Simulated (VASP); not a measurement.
Input of a VASP 6.6.1 run:

File INCAR:

```
PREC = Accurate
ENCUT = 500
EDIFF = 1E-6
ISMEAR = -1
SIGMA = 0.15
LREAL = False
LASPH = True
NELM = 120
ALGO = Normal
ISIF = 2
LWAVE = False
LCHARG = True
GGA = PE
IVDW = 12
LELF = True
LVHAR = True
NBANDS = 16
GGA_COMPAT = False
```

The input KPOINTS:

```
Automatic mesh
0
Gamma
  20 20 20
```

Contents of POSCAR:

```
SiRu
1.0
    2.9369205553      0.0000000000      0.0000000000
    0.0000000000      2.9369205553      0.0000000000
    0.0000000000      0.0000000000      2.9369205553
Si Ru
1 1
Direct
    0.5000000000      0.5000000000      0.5000000000
    0.0000000000      0.0000000000      0.0000000000
```

Potentials or basis: VASP PAW PBE potentials, release 64 (Si, Ru_pv).

Command:

```console
$ cat potpaw_PBE.64/Si/POTCAR potpaw_PBE.64/Ru_pv/POTCAR > POTCAR
$ mpirun -np 1 vasp_std > vasp.out
```

Predict the dispersion energy per atom.

-0.575 eV.

Estimate the band gap on the k mesh.

zero (bands 9 and 10 overlap by 1.13 eV).

Caveat: the cell stands under tension.

The PBE+D3(BJ) single point behind this (2 atoms in its input) took 97 s of wall time on one MPI rank of Intel Xeon 8259CL. The host was shared with other jobs.
